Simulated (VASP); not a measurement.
Here is a VASP 6.6.1 calculation.

Contents of INCAR:

```
PREC = Accurate
ENCUT = 500
EDIFF = 1E-6
ISMEAR = 0
SIGMA = 0.1
LREAL = False
LASPH = True
NELM = 200
ALGO = Normal
ISIF = 2
LWAVE = False
LCHARG = False
ISPIN = 2
MAGMOM = 0 0.18 0.18 0.18 0.54
LORBIT = 11
LMAXMIX = 6
GGA = PE
NBANDS = 38
GGA_COMPAT = False
```

The input KPOINTS:

```
Automatic mesh
0
Gamma
  6 6 8
```

File POSCAR:

```
SrDy3Ru
1.0
    6.7993477074      0.0000000000      0.0000000000
   -3.3996738537      5.8884078438      0.0000000000
    0.0000000000      0.0000000000      4.7140520807
Sr Dy Ru
1 3 1
Direct
    0.0000000000      0.0000000000      0.5000000000
    0.5000000000      0.0000000000      0.5000000000
    0.0000000000      0.5000000000      0.5000000000
    0.5000000000      0.5000000000      0.5000000000
    0.0000000000      0.0000000000      0.0000000000
```

Potentials or basis: VASP PAW PBE potentials, release 64 (Sr_sv, Dy_3, Ru_pv), 4f in core.

Run with:

```bash
$ cat potpaw_PBE.64/Sr_sv/POTCAR potpaw_PBE.64/Dy_3/POTCAR potpaw_PBE.64/Ru_pv/POTCAR > POTCAR
$ mpirun -np 1 vasp_std > vasp.out
```

(1) Predict the pressure.

(2) Estimate the net moment.

Answers

(1) 0.4 GPa.

(2) -0.02 μB per cell.

Caveat: the magnetic or orbital state may not be the lowest; the moments typed at the start vanished in this run.

Run time: the PBE single point behind this (5 atoms in its input) took 10 min of wall time on one MPI rank of Intel Xeon Platinum 8259CL (Skylake/Cascade Lake). The host was shared with other jobs, which can slow a run.
